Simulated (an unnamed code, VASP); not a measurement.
## Fe: VASP beside the unnamed code

Contents of INCAR:

```
PREC = Accurate ; ENCUT = 520
EDIFF = 1E-6 ; ISMEAR = -1
SIGMA = 0.1 ; LREAL = F
LASPH = T ; NELM = 150
ALGO = Normal ; ISIF = 2
LWAVE = F ; LCHARG = T
ISPIN = 2 ; MAGMOM = 2.5 2.5 2.5 2.5 2.5 2.5
LORBIT = 11 ; LMAXMIX = 4
LDIPOL = T ; IDIPOL = 3
DIPOL = 0.5 0.5 0.500 ; GGA = PE
LELF = T ; LVHAR = T
LVACPOTAV = T ; NBANDS = 37
```

KPOINTS

```
Automatic mesh
0
Gamma
  11 11 1
```

File POSCAR:

```
Fe
1.0
    4.0041382692      0.0000000000      0.0000000000
   -2.0020691346      3.4676854614      0.0000000000
    0.0000000000      0.0000000000     10.8279000000
Fe
6
Direct
    0.1666666667      0.3333333333      0.3232391212
    0.5000000000      1.0000000000      0.3912321755
    0.8333333333      0.6666666667      0.4539982242
    0.1666666667      0.3333333333      0.5460017712
    0.5000000000      1.0000000000      0.6087678278
    0.8333333333      0.6666666667      0.6767608788
```

Input for the unnamed code:

```yaml
crystal:
  lattice:
    - [4.0041382692, 0.0, 0.0]
    - [-2.0020691346, 3.4676854614, 0.0]
    - [0.0, 0.0, 10.8279]
  atoms:
    - { symbol: Fe, position: [0.1666666667, 0.3333333333, 0.3232391212], spin: 2.5 }
    - { symbol: Fe, position: [0.5, 1.0, 0.3912321755], spin: 2.5 }
    - { symbol: Fe, position: [0.8333333333, 0.6666666667, 0.4539982242], spin: 2.5 }
    - { symbol: Fe, position: [0.1666666667, 0.3333333333, 0.5460017712], spin: 2.5 }
    - { symbol: Fe, position: [0.5, 1.0, 0.6087678278], spin: 2.5 }
    - { symbol: Fe, position: [0.8333333333, 0.6666666667, 0.6767608788], spin: 2.5 }
magnetization:
  spin_polarized: true
kpoints:
  mp_grid: { grid: [11, 11, 1] }
scf:
  occupations: { method: fermi_dirac, width: 0.1 }
hamiltonian:
  xc: pbe
  pseudopotentials: { kind: all_electron, lapw: { basis_error: 0.001 } }
output:
  forces: true
  stress: true
  eigenvalues: true
efield:
  axis: 3
  amplitude: 0
  dipole_correction: true
```

Alike in both runs: task single point; functional PBE; k mesh 11 × 11 × 1; occupations fermi-dirac, width 0.1 eV; collinear spin.

|  | VASP | unnamed code |
| --- | --- | --- |
| version | VASP 6.6.1 | unnamed code |
| potentials or method | VASP PAW PBE potentials, release 64 (Fe), cutoff 520 eV | all-electron LAPW, scalar-relativistic |

|  | VASP | unnamed code | unnamed code less VASP |
| --- | --- | --- | --- |
| rms of the force components (eV/Å) | 0.011 | 0.005 | -0.0061 |
| net moment per atom (μB) | 2.64 | 2.63 | -0.013 |
| size of the moment on the site where the two differ most (μB) | 2.50 | 2.54 | +0.039 |

Site moments also hang on the region over which each program counts them. Atom by atom the forces differ by 0.010 eV/Å (rms over components). The unnamed code ran all-electron here, and VASP with PAW potentials. The unnamed code's warnings: vacuum density over bound.

How long it took:

|  | VASP | unnamed code |
| --- | --- | --- |
| wall time | not given | 132 s |
| run on | 1 core | 3 threads |
| processor | Intel Xeon Platinum 8488C (Sapphire Rapids) | Arm Neoverse V2 |
| launch command | `mpirun -np 1 vasp_std > vasp.out` | `dft run input.yaml --threads 3 --pin off --max-ram 9216MiB --backend cpu --events-out ev --progress --plain --runs-dir out` |

Each time is that of a single run on a shared host, so it is rough. A time includes anything else that the run computed. The unnamed code was a development build.
